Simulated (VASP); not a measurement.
# Sn3Se (Immm) in VASP: single point with r2SCAN

Aim: the single point of Sn3Se with r2SCAN.

Everything below comes from runs of VASP 6.6.1. Logs are shortened: lines on timing, memory, paths and dates and some standing lists are left out, and cuts for length are marked.

**1. The cell of the first run**

The structure is orthorhombic, space group Immm (No. 71). Conventional cell: a = 5.228 Å, b = 5.254 Å, c = 7.412 Å, α = 90.00°, β = 90.00°, γ = 90.00°. Within 4.2 Å of Sn (site symmetry mm2) lie 10 Sn at 3.20 to 3.71 Å and 4 Se at 3.20 to 3.21 Å. Sn (site symmetry mmm) has 8 Sn at 3.20 to 3.21 Å and 6 Se at 3.71 Å within 4.2 Å. Se (site symmetry mmm) has 14 Sn at 3.20 to 3.71 Å within 4.2 Å.

**2. Single point, r2SCAN (strain +0.0050 x Voigt [0, 0, 0, 1, 0, 0])**

The input, POSCAR:

```
Sn3Se
1.0
    0.0000000000      3.7150206633      3.7150206633
    3.7057562726      0.0092643907      3.7057562726
    3.7057562726      3.7057562726      0.0092643907
Sn Se
3 1
Direct
    0.2500000000      0.2500000000      0.2500000000
    0.7500000000      0.7500000000      0.7500000000
    0.5000000000      0.5000000000      0.5000000000
    0.0000000000      0.0000000000      0.0000000000
```

The input, INCAR.step1:

```
PREC = Accurate
ENCUT = 520
ISMEAR = 0
SIGMA = 0.15
LREAL = False
LASPH = True
NELM = 80
NBANDS = 32
GGA = PE
ALGO = Normal
EDIFF = 1E-4
LWAVE = True
LCHARG = False
KPAR = 4
```

The input, INCAR.step2:

```
PREC = Accurate
ENCUT = 520
EDIFF = 1E-6
ISMEAR = 0
SIGMA = 0.15
LREAL = False
LASPH = True
NELM = 80
ALGO = Normal
ISIF = 2
LWAVE = False
LCHARG = False
METAGGA = R2SCAN
LMIXTAU = True
NBANDS = 32
ISTART = 1
KPAR = 4
```

The input, KPOINTS:

```
regular mesh
0
Gamma
  12 12 12
```

Potentials or basis: VASP PAW PBE potentials, release 64 (Sn_d, Se).

Command:

```bash
> cat potpaw_PBE.64/Sn_d/POTCAR potpaw_PBE.64/Se/POTCAR > POTCAR
> cp INCAR.step1 INCAR
> mpirun -np 4 vasp_std > vasp.out
> cp INCAR.step2 INCAR
> mpirun -np 4 vasp_std > vasp.out
```

OUTCAR:

```text
PREC = Accurate
   ENCUT = 520
   EDIFF = 1E-6
   ISMEAR = 0
   LREAL = False
   LASPH = True
   NELM = 80
   ISIF = 2
   METAGGA = R2SCAN
   ISTART = 1

 ion  position               nearest neighbor table
   1  0.250  0.250  0.250-   4 3.20   4 3.20   3 3.20   3 3.20   4 3.21   4 3.21   3 3.21   3 3.21
                             2 3.71   2 3.71   2 3.71   2 3.71   2 3.71   2 3.71
   2  0.750  0.750  0.750-   3 3.20   3 3.20   4 3.20   4 3.20   4 3.21   3 3.21   3 3.21   4 3.21
                             1 3.71   1 3.71   1 3.71   1 3.71   1 3.71   1 3.71
   3  0.500  0.500  0.500-   1 3.20   1 3.20   2 3.20   2 3.20   2 3.21   1 3.21   1 3.21   2 3.21

   4  0.000  0.000  0.000-   2 3.20   2 3.20   1 3.20   1 3.20   2 3.21   2 3.21   1 3.21   1 3.21

  LATTYP: Found a body centered orthorhombic cell.
 ALAT       =     5.2276289526
 B/A-ratio  =     1.0050125313
 C/A-ratio  =     1.4177579573

  Lattice vectors:

 A1 = (  -3.7057562726,   3.7057562726,   0.0092643907)
 A2 = (  -3.7057562726,  -3.7057562726,  -0.0092643907)
 A3 = (   3.7057562726,   0.0092643907,   3.7057562726)

Analysis of symmetry for initial positions (statically):
=====================================================================
 Subroutine PRICEL returns:
 Original cell was already a primitive cell.

 Routine SETGRP: Setting up the symmetry group for a
 body centered orthorhombic supercell.

 Subroutine GETGRP returns: Found  8 space group operations
 (whereof  8 operations were pure point group operations)
 out of a pool of  8 trial point group operations.

The static configuration has the point symmetry D_2h.

Analysis of symmetry for dynamics (positions and initial velocities):
=====================================================================
 Subroutine PRICEL returns:
 Original cell was already a primitive cell.

 Routine SETGRP: Setting up the symmetry group for a
 body centered orthorhombic supercell.

 Subroutine GETGRP returns: Found  8 space group operations
 (whereof  8 operations were pure point group operations)
 out of a pool of  8 trial point group operations.

The dynamic configuration has the point symmetry D_2h.

 Subroutine INISYM returns: Found  8 space group operations
 (whereof  8 operations are pure point group operations),
 and found     1 'primitive' translations

----------------------------------------------------------------------------------------

                                     Primitive cell

  volume of cell :     101.7789

  direct lattice vectors                    reciprocal lattice vectors
     0.000000000  3.715020663  3.715020663    -0.134925225  0.134588753  0.134588753
     3.705756273  0.009264391  3.705756273     0.134925225 -0.135263384  0.135263384
     3.705756273  3.705756273  0.009264391     0.134925225  0.135263384 -0.135263384

  length of vectors
     5.253832607  5.240738968  5.240738968     0.233308983  0.234087980  0.234087980

  position of ions in fractional coordinates (direct lattice)
     0.250000000  0.250000000  0.250000000
     0.750000000  0.750000000  0.750000000
     0.500000000  0.500000000  0.500000000
     0.000000000  0.000000000  0.000000000

  ion indices of the primitive-cell ions
   primitive index   ion index
                 1           1
                 2           2
                 3           3
                 4           4

----------------------------------------------------------------------------------------

 KPOINTS: regular mesh

Automatic generation of k-mesh.
 Grid dimensions read from file:
 generate k-points for:   12   12   12

 Generating k-lattice:

  Cartesian coordinates                     Fractional coordinates (reciprocal lattice)
    -0.011243769  0.011215729  0.011215729     0.083333333  0.000000000 -0.000000000
     0.011243769 -0.011271949  0.011271949     0.000000000  0.083333333 -0.000000000
     0.011243769  0.011271949 -0.011271949     0.000000000 -0.000000000  0.083333333

  Length of vectors
     0.019442415  0.019507332  0.019507332

  Shift w.r.t. Gamma in fractional coordinates (k-lattice)
     0.000000000  0.000000000  0.000000000

 Subroutine IBZKPT returns following result:
 ===========================================

 Found    280 irreducible k-points:

 Following reciprocal coordinates:
            Coordinates               Weight
  0.000000  0.000000  0.000000      1.000000
  0.083333 -0.000000 -0.000000      4.000000
  0.166667 -0.000000 -0.000000      4.000000
  0.250000 -0.000000 -0.000000      4.000000
  0.333333 -0.000000 -0.000000      4.000000
  0.416667 -0.000000 -0.000000      4.000000
[... 16 lines left out ...]
  0.250000  0.166667 -0.000000      8.000000
  0.333333  0.166667 -0.000000      8.000000
 [... further k-points ...]
   k-points           NKPTS =    280   k-points in BZ     NKDIM =    280   number of bands    NBANDS=     32
   number of dos      NEDOS =    301   number of ions     NIONS =      4
   total plane-waves  NPLWV =  64000
   dimension x,y,z NGX =    40 NGY =   40 NGZ =   40
   dimension x,y,z NGXF=    80 NGYF=   80 NGZF=   80
   ions per type =               3   1
   NGX,Y,Z   is equivalent  to a cutoff of  12.66, 12.69, 12.69 a.u.
   NGXF,Y,Z  is equivalent  to a cutoff of  25.31, 25.38, 25.38 a.u.
 SYSTEM =  unknown system
   PREC   = accura    normal or accurate (medium, high low for compatibility)
   ISTART =      1    job   : 0-new  1-cont  2-samecut
   ICHARG =      0    charge: 1-file 2-atom 10-const
   ISPIN  =      1    spin polarized calculation?
   LNONCOLLINEAR =      F non collinear calculations
   LSORBIT =      F    spin-orbit coupling
   LASPH  =      T    aspherical Exc in radial PAW
   ENCUT  =  520.0 eV  38.22 Ry    6.18 a.u.   9.77  9.74  9.74*2*pi/ulx,y,z
   NELM   =     80;   NELMIN=  2; NELMDL=  0     # of ELM steps
   EDIFF  = 0.1E-05   stopping-criterion for ELM
   LREAL  =      F    real-space projection
   EDIFFG = 0.1E-04   stopping-criterion for IOM
   NSW    =      0    number of steps for IOM
   IBRION =     -1    ionic relax: 0-MD 1-quasi-New 2-CG
   NFREE  =      0    steps in history (QN), initial steepest desc. (CG)
   ISIF   =      2    stress and relaxation
   ISYM   =      2    0-nonsym 1-usesym 2-fastsym
   POTIM  = 0.5000    time-step for ionic-motion
   TEBEG  =    0.0;   TEEND  =   0.0 temperature during run
   PSTRESS=    0.0 pullay stress
   NELECT =      48.0000    total number of electrons
   NUPDOWN=      -1.0000    fix difference up-down
   EMIN   =  10.00;   EMAX   =-10.00  energy-range for DOS
   EFERMI =   0.00;   METHOD = LEGACY
   ISMEAR =     0;   SIGMA  =   0.15  broadening in eV -4-tet -1-fermi 0-gaus
   EFERMI_NEDOS =   21; number of points for ismear=-14 and -15
   IALGO  =     38    algorithm
   IMIX   =      4    mixing-type and parameters
     AMIX     =   0.40;   BMIX     =  1.00
     AMIX_MAG =   1.60;   BMIX_MAG =  1.00
  volume/ion in A,a.u.               =      25.44       171.71
  Fermi-wavevector in a.u.,A,eV,Ry     =   1.274293  2.408065 22.093448  1.623823
  Thomas-Fermi vector in A             =   2.407069
   LORBIT       =      0    0 simple, 1 ext, 2 COOP (PROOUT), +10 PAW based schemes
   METAGGA = R2SCAN    functional components
   LHFCALC =     F    Hartree Fock is set to
   AEXX    =    0.0000 exact exchange contribution
   IVDW    =     0    specifies the selected vdW correction
   LEPSILON=     F    determine dielectric tensor
   LRPA    =     F    only Hartree local field effects (RPA)
 non-spin polarized calculation
 Gauss-broadening in eV      SIGMA  =   0.15
  energy-cutoff  :      520.00
  volume of cell :      101.78
 maximum number of plane-waves:      2770
   NGX = 19   NGY = 19   NGZ = 19

 number of electron      48.0000016 magnetization

 Free energy of the ion-electron system (eV)
  ---------------------------------------------------
  ext. energy  EPLUGINS =         0.00000000
  ---------------------------------------------------
  free energy    TOTEN  =       -87.88914439 eV

  energy without entropy =      -87.86080639  energy(sigma->0) =      -87.87497539

 E-fermi :   7.3552     XC(G=0): -11.1444

 val. band max:        7.3519020826   @ k =  -0.1667   0.0833   0.0000
 cond. band min:       7.3559770889   @ k =   0.0000  -0.2500   0.0833
 fundamental gap:      0.0040750063
 Fermi energy:         7.3551984537

 k-point     1 :       0.0000    0.0000    0.0000
  band No.  band energies     occupation
      1     -14.9452      2.00000
      2     -14.9452      2.00000
      3     -14.9110      2.00000
      4     -14.9109      2.00000
      5     -14.9109      2.00000
      6     -14.8989      2.00000
[... 24 lines left out ...]
     31      14.4749      0.00000
     32      14.5194      0.00000

 k-point     2 :       0.0833   -0.0000   -0.0000
  band No.  band energies     occupation
      1     -14.9431      2.00000
      2     -14.9430      2.00000
      3     -14.9163      2.00000
      4     -14.9126      2.00000
      5     -14.9125      2.00000
      6     -14.8976      2.00000
[... 24 lines left out ...]
     31      14.0166      0.00000
     32      14.4144      0.00000

 k-point     3 :       0.1667   -0.0000   -0.0000
  band No.  band energies     occupation
      1     -14.9368      2.00000
      2     -14.9368      2.00000
      3     -14.9225      2.00000
      4     -14.9165      2.00000
      5     -14.9159      2.00000
      6     -14.8951      2.00000
[... 24 lines left out ...]
     31      12.9551      0.00000
     32      14.1382      0.00000

 k-point     4 :       0.2500   -0.0000   -0.0000
  band No.  band energies     occupation
      1     -14.9272      2.00000
      2     -14.9271      2.00000
      3     -14.9247      2.00000
      4     -14.9208      2.00000
      5     -14.9200      2.00000
      6     -14.8926      2.00000
[... 654 lines left out ...]
     31      13.6049      0.00000
     32      13.6061      0.00000

 k-point    23 :       0.2500    0.1667   -0.0000
  band No.  band energies     occupation
      1     -14.9373      2.00000
      2     -14.9277      2.00000
      3     -14.9266      2.00000
      4     -14.9209      2.00000
      5     -14.9113      2.00000
      6     -14.8952      2.00000
[... 24 lines left out ...]
     31      13.1192      0.00000
     32      13.4510      0.00000

 k-point    24 :       0.3333    0.1667   -0.0000
  band No.  band energies     occupation
      1     -14.9315      2.00000
      2     -14.9297      2.00000
      3     -14.9273      2.00000
      4     -14.9136      2.00000
      5     -14.9042      2.00000
      6     -14.9001      2.00000
[... 24 lines left out ...]
     31      13.3546      0.00000
     32      13.4368      0.00000

 [... further k-points ...]

------------------------ aborting loop because EDIFF is reached ----------------------------------------

  FORCE on cell =-STRESS in cart. coord.  units (eV):
  Direction    XX          YY          ZZ          XY          YZ          ZX
  --------------------------------------------------------------------------------------
  -------------------------------------------------------------------------------------
  Total        0.0631415      0.0613873      0.0613873      0.0000000     -0.0181922      0.0000000
  in kB        0.9939578      0.9663430      0.9663430      0.0000000     -0.2863774      0.0000000
  external PRESSURE =       0.9755480 kB  Pullay stress =       0.0000000 kB

 VOLUME and BASIS-vectors are now :
 -----------------------------------------------------------------------------
  energy-cutoff  :      520.00
  volume of cell :      101.78
      direct lattice vectors                 reciprocal lattice vectors
     0.000000000  3.715020663  3.715020663    -0.134925225  0.134588753  0.134588753
     3.705756273  0.009264391  3.705756273     0.134925225 -0.135263384  0.135263384
     3.705756273  3.705756273  0.009264391     0.134925225  0.135263384 -0.135263384

 POSITION                                       TOTAL-FORCE (eV/Angst)
 -----------------------------------------------------------------------------------
      1.85288      1.85751      1.85751         0.013153      0.000000      0.000000
      5.55863      5.57253      5.57253        -0.013153     -0.000000     -0.000000
      3.70576      3.71502      3.71502         0.000000     -0.000000      0.000000
      0.00000      0.00000      0.00000         0.000000      0.000000      0.000000
 -----------------------------------------------------------------------------------
    total drift:                               -0.000000     -0.000000      0.000000

  FREE ENERGIE OF THE ION-ELECTRON SYSTEM (eV)
  ---------------------------------------------------
  free  energy   TOTEN  =       -87.8891443880 eV

  energy  without entropy=      -87.8608063916  energy(sigma->0) =      -87.87497539
```

Run time: 22 min. Hardware: 4 MPI ranks of Oxide Virtual Turin-like, shared host; peak memory 0.79 GiB.

Results:

```
Free energy            : -87.8891 eV
Pressure               : 0.1 GPa
Largest force          : 0.013 eV/Å
Band gap on the k mesh : zero (bands 24 and 25 overlap by 2.17 eV)
```

Forces on the atoms (eV/Å):
```
Sn   0.013  0.000  0.000
Sn  -0.013  0.000  0.000
Sn   0.000  0.000  0.000
Se   0.000  0.000  0.000
```

Caveat: the cell differs from its parent crystal (strain +0.0050 x Voigt [0, 0, 0, 1, 0, 0]); the PAW data sets were made with another functional, which shifts forces and pressure a little; spin-orbit coupling is left out, which moves the levels of the heavy elements.
